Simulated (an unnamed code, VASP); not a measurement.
## One calculation of Zr3Si, two programs

```
Zr Si
1.0
     0.00000    3.41842    3.41842
     3.41842    0.00000    3.41842
     3.41842    3.41842    0.00000
Zr Si
3 1
Direct
  0.75000 0.75000 0.75000
  0.25000 0.25000 0.25000
  0.00000 0.00000 0.00000
  0.50000 0.50000 0.50000
```

Alike in both runs: functional PBE; k mesh 4 × 4 × 4; occupations gaussian, width 0.1 eV; no spin polarisation.

The unnamed code relaxed the structure, and its values are those at the end. VASP's run is a single point on that final structure, the one shown.

|  | VASP | unnamed code |
| --- | --- | --- |
| version | VASP 6.6.1 | unnamed code |
| potentials or method | VASP PAW PBE potentials, release 64 (Zr_sv, Si) | scalar-relativistic, plane waves, PAW |
| plane-wave cutoff (eV) | 500 | 420 |
| valence electrons in the cell | 40 | 40 |

```csv
,VASP,unnamed code,unnamed code less VASP
gap on the k mesh at the Fermi level (eV),none,none,-
pressure (GPa),-0.1,-0.2,-0.07
```

A gap of «none» marks a metal or a gap that the smearing closes. With one functional, cell and mesh, what is left measures potentials, basis and numerics.

The k mesh is coarse, so the values compare programs but aren't converged.

Cost of the runs:

|  | unnamed code | VASP |
| --- | --- | --- |
| wall time | 9.9 s | not given |
| run on | 1 thread | 1 core |
| processor | AMD EPYC (Zen 3) | Intel Xeon 8481C |
| launch command | `dft run input.yaml --threads 1 --pin off --max-ram 2560MiB --backend cpu --events-out ev --progress --plain --runs-dir out` | `mpirun -np 1 vasp_std > vasp.out` |

Each run was timed once on a host shared with other jobs, which can slow it. The unnamed code's time covers its whole relaxation, of 4 steps. The unnamed code was a development build. These times show the scale of the cost.
